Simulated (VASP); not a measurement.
# Al6CoNi5 in VASP: notebook

Runs on Al6CoNi5. Level: PBE. Tasks: single point.

All numbers are computed with VASP 6.6.1; they aren't measurements. Logs are shortened: lines on timing, memory, paths and dates and some standing lists are left out, and cuts for length are marked.

**1. The cell of the first run**

The typed cell holds 12 atoms: a = 4.067 Å, b = 4.067 Å, c = 8.735 Å, α = 90.00°, β = 90.00°, γ = 90.00°.

**2. Single point, PBE**

INCAR

```
SYSTEM = Al6CoNi5
PREC = Accurate
ENCUT = 520
EDIFF = 1E-6
ISMEAR = 0
SIGMA = 0.2
LREAL = .FALSE.
LASPH = .TRUE.
NELM = 100
ALGO = Fast
ISIF = 2
LWAVE = .FALSE.
LCHARG = .FALSE.
GGA = PE
NBANDS = 50
```

KPOINTS

```
regular mesh
0
G
  6 6 4
  0 0 0
```

POSCAR

```
Al6CoNi5
1.0
    4.0669674646      0.0001129898      0.0000853914
    0.0001113634      4.0668073144      0.0002081800
    0.0000151109      0.0001134329      8.7352977324
Al Co Ni
6 1 5
Direct
   -0.0000017315      0.4999888851      0.1649514660
    0.0000005285      0.4999917350      0.5000027138
    0.0000026329      0.5000060867      0.8350522992
    0.4999969598      0.0000042900      0.1649483488
    0.4999995452      1.0000049081      0.4999991817
    0.5000024536      0.0000052184      0.8350498479
   -0.0000005642     -0.0000014506     -0.0000025137
   -0.0000020222     -0.0000216745      0.3308565576
   -0.0000013560      0.0000041285      0.6691439622
    0.5000046709      0.4999996691      0.0000013783
    0.4999989588      0.5000174130      0.3333908454
    0.4999999244      0.5000007913      0.6666059129
```

Potentials or basis: VASP PAW PBE potentials, release 64 (Al, Co, Ni).

Launch:

```
> cat potpaw_PBE.64/Al/POTCAR potpaw_PBE.64/Co/POTCAR potpaw_PBE.64/Ni/POTCAR > POTCAR
> mpirun -np 1 vasp_std > vasp.out
```

OUTCAR:

```text
SYSTEM = Al6CoNi5
   PREC = Accurate
   ENCUT = 520
   EDIFF = 1E-6
   ISMEAR = 0
   LREAL = .FALSE.
   LASPH = .TRUE.
   NELM = 100
   ISIF = 2
   GGA = PE

 ion  position               nearest neighbor table
   1  1.000  0.500  0.165-   7 2.49  10 2.49   7 2.49  10 2.49   8 2.50   8 2.50  11 2.51  11 2.51
                             4 2.88   4 2.88   4 2.88   4 2.88   3 2.88   2 2.93
   2  0.000  0.500  0.500-  12 2.50  11 2.50  12 2.50  11 2.50   9 2.51   8 2.51   9 2.51   8 2.51
                             5 2.88   5 2.88   5 2.88   5 2.88   3 2.93   1 2.93
   3  0.000  0.500  0.835-   7 2.49   7 2.49  10 2.49  10 2.49   9 2.50   9 2.50  12 2.51  12 2.51
                             6 2.88   6 2.88   6 2.88   6 2.88   1 2.88   2 2.93
   4  0.500  0.000  0.165-  10 2.49   7 2.49  10 2.49   7 2.49   8 2.50   8 2.50  11 2.51  11 2.51
                             1 2.88   1 2.88   1 2.88   1 2.88   6 2.88   5 2.93
   5  0.500  0.000  0.500-  12 2.50  11 2.50  11 2.50  12 2.50   8 2.51   9 2.51   8 2.51   9 2.51
                             2 2.88   2 2.88   2 2.88   2 2.88   6 2.93   4 2.93
   6  0.500  0.000  0.835-  10 2.49   7 2.49  10 2.49   7 2.49   9 2.50   9 2.50  12 2.51  12 2.51
                             3 2.88   3 2.88   3 2.88   3 2.88   4 2.88   5 2.93
   7  1.000  1.000  1.000-   3 2.49   1 2.49   3 2.49   6 2.49   4 2.49   1 2.49   6 2.49   4 2.49
                            10 2.88  10 2.88  10 2.88  10 2.88   9 2.89   8 2.89
   8  1.000  1.000  0.331-   1 2.50   1 2.50   4 2.50   4 2.50   2 2.51   5 2.51   5 2.51   2 2.51
                            11 2.88  11 2.88  11 2.88  11 2.88   7 2.89   9 2.96
   9  1.000  0.000  0.669-   3 2.50   6 2.50   3 2.50   6 2.50   2 2.51   5 2.51   5 2.51   2 2.51
                            12 2.88  12 2.88  12 2.88  12 2.88   7 2.89   8 2.96
  10  0.500  0.500  0.000-   4 2.49   6 2.49   3 2.49   1 2.49   6 2.49   1 2.49   4 2.49   3 2.49
                             7 2.88   7 2.88   7 2.88   7 2.88  11 2.91  12 2.91
  11  0.500  0.500  0.333-   5 2.50   5 2.50   2 2.50   2 2.50   4 2.51   1 2.51   1 2.51   4 2.51
                             8 2.88   8 2.88   8 2.88   8 2.88  12 2.91  10 2.91
  12  0.500  0.500  0.667-   5 2.50   2 2.50   5 2.50   2 2.50   6 2.51   3 2.51   6 2.51   3 2.51
                             9 2.88   9 2.88   9 2.88   9 2.88  11 2.91  10 2.91

  LATTYP: Found a simple monoclinic cell.
 ALAT       =     9.6353406076
 B/A-ratio  =     0.4220886041
 C/A-ratio  =     1.8616293800
 COS(beta)  =    -0.9786479612

  Lattice vectors:

 A1 = (  -0.0000962525,  -4.0666938815,   8.7350895524)
 A2 = (  -4.0669674646,  -0.0001129898,  -0.0000853914)
 A3 = (   0.0000811416,   4.0665804486, -17.4703872848)

Analysis of symmetry for initial positions (statically):
=====================================================================
 Subroutine PRICEL returns:
 Original cell was already a primitive cell.

 Routine SETGRP: Setting up the symmetry group for a
 simple monoclinic supercell.

 Subroutine GETGRP returns: Found  1 space group operations
 (whereof  1 operations were pure point group operations)
[... 178 lines left out ...]
  Thomas-Fermi vector in A             =   2.456628
   LORBIT       =      0    0 simple, 1 ext, 2 COOP (PROOUT), +10 PAW based schemes
   GGA     = PE    functional components
   LHFCALC =     F    Hartree Fock is set to
   AEXX    =    0.0000 exact exchange contribution
   IVDW    =     0    specifies the selected vdW correction
   LEPSILON=     F    determine dielectric tensor
   LRPA    =     F    only Hartree local field effects (RPA)
 non-spin polarized calculation
 RMM-DIIS sequential band-by-band and
 Gauss-broadening in eV      SIGMA  =   0.20
  energy-cutoff  :      520.00
  volume of cell :      144.48
 maximum number of plane-waves:      3912
   NGX = 15   NGY = 15   NGZ = 33

 number of electron      77.0000037 magnetization

 Free energy of the ion-electron system (eV)
  ---------------------------------------------------
  ext. energy  EPLUGINS =         0.00000000
  ---------------------------------------------------
  free energy    TOTEN  =       -64.60697261 eV

  energy without entropy =      -64.48463075  energy(sigma->0) =      -64.54580168

 E-fermi :   9.9621     XC(G=0): -12.0245

 val. band max:        9.9515295094   @ k =   0.3333   0.5000   0.0000
 cond. band min:       9.9961670064   @ k =   0.3333   0.3333   0.2500
 fundamental gap:      0.0446374970
 Fermi energy:         9.9621327563

 k-point     1 :       0.0000    0.0000    0.0000
  band No.  band energies     occupation
      1      -1.0874      2.00000
      2       0.8597      2.00000
      3       0.8722      2.00000
      4       4.7499      2.00000
      5       5.5655      2.00000
      6       5.5754      2.00000
[... 1261 lines left out ...]
     49      14.1638      0.00000
     50      14.2254      0.00000

 [... further k-points ...]

------------------------ aborting loop because EDIFF is reached ----------------------------------------

  FORCE on cell =-STRESS in cart. coord.  units (eV):
  Direction    XX          YY          ZZ          XY          YZ          ZX
  --------------------------------------------------------------------------------------
  -------------------------------------------------------------------------------------
  Total       -0.0082611      0.0000255      0.0128956     -0.0016723     -0.0068775     -0.0024476
  in kB       -0.0916109      0.0002831      0.1430051     -0.0185449     -0.0762680     -0.0271425
  external PRESSURE =       0.0172258 kB  Pullay stress =       0.0000000 kB

 VOLUME and BASIS-vectors are now :
 -----------------------------------------------------------------------------
  energy-cutoff  :      520.00
  volume of cell :      144.48
      direct lattice vectors                 reciprocal lattice vectors
     4.066967465  0.000112990  0.000085391     0.245883452 -0.000006733 -0.000000425
     0.000111363  4.066807314  0.000208180    -0.000006831  0.245893135 -0.000003193
     0.000015111  0.000113433  8.735297732    -0.000002403 -0.000005860  0.114478067

 POSITION                                       TOTAL-FORCE (eV/Angst)
 -----------------------------------------------------------------------------------
      4.06702      2.03349      1.44109         0.000070      0.000143     -0.004826
      0.00007      2.03343      4.36778        -0.000033      0.000133     -0.000216
      0.00008      2.03352      7.29453        -0.000005     -0.000147      0.004589
      2.03347      0.00009      1.44092         0.000060     -0.000088     -0.004629
      2.03349      0.00013      4.36768        -0.000015     -0.000035     -0.000003
      2.03351      0.00017      7.29445        -0.000087     -0.000093      0.004699
      4.06709      4.06703      8.73557         0.000026      0.000022      0.000144
      4.06708      4.06687      2.89042         0.000007      0.000344     -0.000642
      4.06697      0.00021      5.84526         0.000071     -0.000067      0.000714
      2.03356      2.03346      0.00016        -0.000130      0.000097     -0.000062
      2.03354      2.03357      2.91242         0.000013     -0.000362     -0.001352
      2.03355      2.03354      5.82315         0.000023      0.000051      0.001585
 -----------------------------------------------------------------------------------
    total drift:                               -0.000003      0.000001     -0.000023

  FREE ENERGIE OF THE ION-ELECTRON SYSTEM (eV)
  ---------------------------------------------------
  free  energy   TOTEN  =       -64.6069726055 eV

  energy  without entropy=      -64.4846307497  energy(sigma->0) =      -64.54580168
```

stdout:

```text
POSCAR found type information on POSCAR AlCoNi
 POSCAR found :  3 types and      12 ions
 scaLAPACK will be used
 -----------------------------------------------------------------------------
|                                                                             |
|           W    W    AA    RRRRR   N    N  II  N    N   GGGG   !!!           |
|           W    W   A  A   R    R  NN   N  II  NN   N  G    G  !!!           |
[... 37 lines left out ...]
|                                                                             |
 -----------------------------------------------------------------------------

 POSCAR, INCAR and KPOINTS ok, starting setup
 FFT: planning ... GRIDC
 FFT: planning ... GRID_SOFT
 FFT: planning ... GRID
 WAVECAR not read
 entering main loop
```

Wall time 11 min (1 thread of Intel Xeon 6975P-C (Granite Rapids), shared host); peak memory 0.55 GiB.

Results:

* Free energy: -64.6070 eV
* Pressure: 0.0 GPa
* Largest force: 0.005 eV/Å
* Band gap on the k mesh: zero (an odd number of electrons rules out a gap without spin polarisation)

Forces in eV/Å, atoms in the order of the input:
```
Al   0.000  0.000 -0.005
Al   0.000  0.000  0.000
Al   0.000  0.000  0.005
Al   0.000  0.000 -0.005
Al   0.000  0.000  0.000
Al   0.000  0.000  0.005
Co   0.000  0.000  0.000
Ni   0.000  0.000 -0.001
Ni   0.000  0.000  0.001
Ni   0.000  0.000  0.000
Ni   0.000  0.000 -0.001
Ni   0.000  0.000  0.002
```

Levels at points of the mesh, in eV from the Fermi level:
| k point | band 35 | band 36 | band 37 | band 38 | band 39 | band 40 | band 41 | band 42 |
| --- | --- | --- | --- | --- | --- | --- | --- | --- |
| (0.00, 0.00, 0.00) | -0.50 | -0.26 | 0.08 | 0.61 | 0.61 | 0.68 | 0.68 | 1.62 |
| (0.50, 0.00, 0.00) | -1.41 | -1.37 | 0.92 | 0.97 | 1.10 | 1.11 | 1.23 | 1.32 |
| (0.00, 0.50, 0.00) | -1.41 | -1.37 | 0.92 | 0.97 | 1.10 | 1.11 | 1.23 | 1.32 |
| (0.50, 0.50, 0.00) | -1.17 | -1.17 | -0.76 | -0.75 | -0.71 | -0.65 | -0.32 | -0.14 |
| (0.00, 0.00, 0.50) | -0.83 | -0.83 | -0.50 | -0.48 | 1.61 | 1.86 | 2.05 | 2.07 |
| (0.50, 0.00, 0.50) | -1.23 | -0.93 | -0.65 | -0.28 | 1.63 | 1.71 | 1.74 | 1.92 |
| (0.00, 0.50, 0.50) | -1.23 | -0.93 | -0.65 | -0.28 | 1.63 | 1.71 | 1.74 | 1.92 |
| (0.50, 0.50, 0.50) | -1.22 | -1.22 | -1.01 | -0.87 | -0.66 | -0.63 | -0.32 | -0.19 |

Caveat: the run has no spin polarisation.

**3. Single point, PBE**

INCAR

```
SYSTEM = Al6CoNi5
ALGO     = Fast           ! electronic algorithm
EDIFF    = 1E-6           ! SCF threshold, eV
ENCUT    = 520            ! plane-wave cutoff, eV
GGA      = PE             ! functional
ISIF     = 2              ! what is computed and relaxed
ISMEAR   = 0              ! smearing method
LASPH    = .True.         ! aspherical terms in the spheres
LCHARG   = .False.        ! write CHGCAR
LREAL    = .False.        ! projectors in reciprocal space
LWAVE    = .False.        ! write WAVECAR
NBANDS   = 50             ! bands
NELM     = 80             ! most SCF steps
PREC     = Accurate       ! precision mode
SIGMA    = 0.1            ! smearing width, eV
```

KPOINTS

```
k-points
0
Gamma
  10 10 6
  0 0 0
```

POSCAR

```
Al6CoNi5
1.0
    4.0731142754      0.0000000000      0.0000000000
    0.0000000000      4.0731142754      0.0000000000
    0.0000000000      0.0000000000      8.7069335911
Al Co Ni
6 1 5
Direct
    0.0000000000      0.5000000000      0.1651812980
    0.0000000000      0.5000000000      0.5000000000
    0.0000000000      0.5000000000      0.8348187020
    0.5000000000      0.0000000000      0.1651812980
    0.5000000000      0.0000000000      0.5000000000
    0.5000000000      0.0000000000      0.8348187020
    0.0000000000      0.0000000000      0.0000000000
    0.0000000000      0.0000000000      0.3310091361
    0.0000000000      0.0000000000      0.6689908639
    0.5000000000      0.5000000000      0.0000000000
    0.5000000000      0.5000000000      0.3335448192
    0.5000000000      0.5000000000      0.6664551808
```

Potentials or basis: VASP PAW PBE potentials, release 64 (Al, Co, Ni).

Launch:

```
> cat potpaw_PBE.64/Al/POTCAR potpaw_PBE.64/Co/POTCAR potpaw_PBE.64/Ni/POTCAR > POTCAR
> mpirun -np 1 vasp_std > vasp.out
```

Run time: 11 min. Hardware: 1 thread of Intel Xeon 6975P-C (Granite Rapids), shared host; peak memory 0.59 GiB.

It converged, with:

- Free energy: -64.5560 eV
- Pressure: 0.0 GPa
- Largest force: 0.004 eV/Å
- Band gap on the k mesh: zero (an odd number of electrons rules out a gap without spin polarisation)

Forces on the atoms (eV/Å):
```
Al   0.000  0.000 -0.004
Al   0.000  0.000  0.000
Al   0.000  0.000  0.004
Al   0.000  0.000 -0.004
Al   0.000  0.000  0.000
Al   0.000  0.000  0.004
Co   0.000  0.000  0.000
Ni   0.000  0.000  0.001
Ni   0.000  0.000 -0.001
Ni   0.000  0.000  0.000
Ni   0.000  0.000 -0.002
Ni   0.000  0.000  0.002
```

Levels at points of the mesh, in eV from the Fermi level:
```tsv
k point	band 36	band 37	band 38	band 39	band 40	band 41
(0.00, 0.00, 0.00)	-0.20	0.13	0.63	0.63	0.70	0.70
(0.50, 0.00, 0.00)	-1.36	0.97	1.01	1.11	1.15	1.24
(0.50, 0.50, 0.00)	-1.15	-0.73	-0.73	-0.69	-0.63	-0.31
(0.00, 0.00, 0.50)	-0.81	-0.48	-0.44	1.61	1.85	2.07
(0.50, 0.00, 0.50)	-0.91	-0.60	-0.24	1.64	1.71	1.75
(0.50, 0.50, 0.50)	-1.20	-0.98	-0.85	-0.64	-0.61	-0.31
```

Caveat: the run has no spin polarisation. Spin polarisation is off, so any magnetic state and its effect on volume and gap are missing.

The gap in the log of VASP goes by the Fermi energy; the results here count the filled bands.